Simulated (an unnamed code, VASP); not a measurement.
HC12 in VASP and in the unnamed code

```
CELL_PARAMETERS angstrom
5.05093 0.00000 0.00000
0.00000 5.05093 0.00000
0.00000 0.00000 22.37549
ATOMIC_POSITIONS crystal
C 0.00000 0.25000 0.17877
C 0.00000 0.75000 0.17877
C 0.50000 0.25000 0.17877
C 0.50000 0.75000 0.17877
C 0.00000 0.00000 0.21867
C 0.00000 0.50000 0.21867
C 0.50000 0.00000 0.21867
C 0.50000 0.50000 0.21867
C 0.25000 0.00000 0.25858
C 0.25000 0.50000 0.25858
C 0.75000 0.00000 0.25858
C 0.75000 0.50000 0.25858
C 0.25000 0.25000 0.29760
C 0.25000 0.75000 0.29760
C 0.75000 0.25000 0.29760
C 0.75000 0.75000 0.29760
C 0.00000 0.25000 0.33949
C 0.00000 0.75000 0.33949
C 0.50000 0.25000 0.33949
C 0.50000 0.75000 0.33949
C 0.00000 0.00000 0.37432
C 0.00000 0.50000 0.37432
C 0.50000 0.00000 0.37432
C 0.50000 0.50000 0.37432
H 0.77875 0.37500 0.40873
H 0.22125 0.37500 0.40873
```

Alike in both runs: task single point; functional PBE; k mesh 5 × 5 × 1; occupations gaussian, width 0.05 eV; no spin polarisation.

|  | VASP | unnamed code |
| --- | --- | --- |
| version | VASP 6.6.1 | unnamed code |
| potentials or method | VASP PAW PBE potentials, release 64 (C, H) | scalar-relativistic, plane waves, PAW |
| plane-wave cutoff (eV) | 520 | 420 |
| valence electrons in the cell | 98 | 98 |

```tsv
	VASP	unnamed code	unnamed code less VASP
gap on the k mesh at the Fermi level (eV)	none	none	-
rms of the force components (eV/Å)	1.130	1.131	+0.0012
work function, face that differs most (eV)	6.11	6.11	+0.002
```

Atom by atom the forces differ by 0.012 eV/Å (rms over components). A gap of «none» marks a metal or a gap that the smearing closes.

Time and hardware:

|  | VASP | unnamed code |
| --- | --- | --- |
| wall time | not given | 45 s |
| run on | 1 core | 2 threads |
| processor | AMD EPYC 7R13 (Zen 3) | Arm Neoverse N1 |
| launch command | `mpirun -np 1 vasp_std > vasp.out` | `dft run input.yaml --threads 2 --pin off --max-ram 6144MiB --backend cpu --events-out ev --progress --plain --runs-dir out` |

Each time is that of a single run on a shared host, so it is rough. A time includes anything else that the run computed. The unnamed code was a development build. These times show the scale of the cost.
